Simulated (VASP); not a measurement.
Wanted: the native input for a VASP 6.6.1 run.

| Quantity | Value |
| --- | --- |
| Task | electric field gradients |
| Functional | PBE |
| Potentials or basis | VASP PAW PBE potentials, release 64 (Ca_sv) |
| Cutoff | 520 eV |
| k mesh | 13 × 13 × 13 |
| Occupations | fermi-dirac, width 0.05 eV |
| Spin | no spin polarisation |
| Dipole correction | no |
| Further INCAR settings | ALGO = Normal; EDIFF = 1e-08; NBANDS = 11 |

The structure of Ca lies in POSCAR:

```
Ca
1.0
    3.5201533213      0.0000000000      0.0000000000
    0.0000000000      3.5201533213      0.0000000000
    0.0000000000      0.0000000000      3.5201533213
Ca
1
Direct
    0.0000000000      0.0000000000      0.0000000000
```

This isn't the form of Ca at room conditions, which is fcc.

These files were run (other wordings do the same):

INCAR

```
SYSTEM = Ca
ALGO = Normal ; EDIFF = 1E-8
ENCUT = 520 ; GGA = PE
ISIF = 2 ; ISMEAR = -1
LASPH = .True. ; LCHARG = .False.
LEFG = .True. ; LREAL = .False.
LWAVE = .False. ; NBANDS = 11
NELM = 100 ; PREC = Accurate
SIGMA = 0.05
```

KPOINTS

```
k-points
0
Gamma
  13 13 13
  0 0 0
```

Potentials or basis: VASP PAW PBE potentials, release 64 (Ca_sv).

The run is started by

```bash
$ cat potpaw_PBE.64/Ca_sv/POTCAR > POTCAR
$ mpirun -np 1 vasp_std > vasp.out
```

Results of the run:

The pressure is 0.0 GPa, the band gap on the k mesh is zero (bands 5 and 6 overlap by 0.98 eV) and the largest electric field gradient by atom is under 0.05 V/Å² on every atom.

Run time: 33 s on 1 thread of Intel(R) Xeon(R) Platinum 8259CL CPU @ 2.50GHz (Skylake/Cascade Lake) (shared host), peak memory 0.18 GiB.
